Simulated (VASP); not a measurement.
TaVN2, 4 atoms in the cell. The typed cell holds 4 atoms: a = 3.050 Å, b = 3.050 Å, c = 4.296 Å, α = 90.00°, β = 90.00°, γ = 90.00°.  This cell differs from its parent crystal: atoms moved at random.

```yaml
Program: VASP 6.6.1
Task: single point
Functional: PBEsol
Potentials_or_basis: VASP PAW PBE potentials, release 64 (Ta_pv, V_sv, N)
Cutoff: 520 eV
k_mesh: 9 × 9 × 6
Occupations: fermi-dirac, width 0.05 eV
Spin: collinear spin, ferromagnetic start
Starting_moments: "[0.0, 2.0, 0.0, 0.0] μB"
Dipole_correction: no
Further_INCAR_settings: ALGO = Normal; EDIFF = 1e-07; NBANDS = 29
```

Potentials or basis: VASP PAW PBE potentials, release 64 (Ta_pv, V_sv, N).

Launch:

```sh
$ cat potpaw_PBE.64/Ta_pv/POTCAR potpaw_PBE.64/V_sv/POTCAR potpaw_PBE.64/N/POTCAR > POTCAR
$ mpirun -np 1 vasp_std > vasp.out
```

Hardware: 1 thread of Intel(R) Xeon(R) 6975P-C (Granite Rapids) (shared host).

Question: Estimate the wall time of this run.

Answer: Run time: 4.9 min on 1 thread of Intel(R) Xeon(R) 6975P-C (Granite Rapids) (shared host), peak memory 0.49 GiB. Counts: scf iterations 26, k points 244.
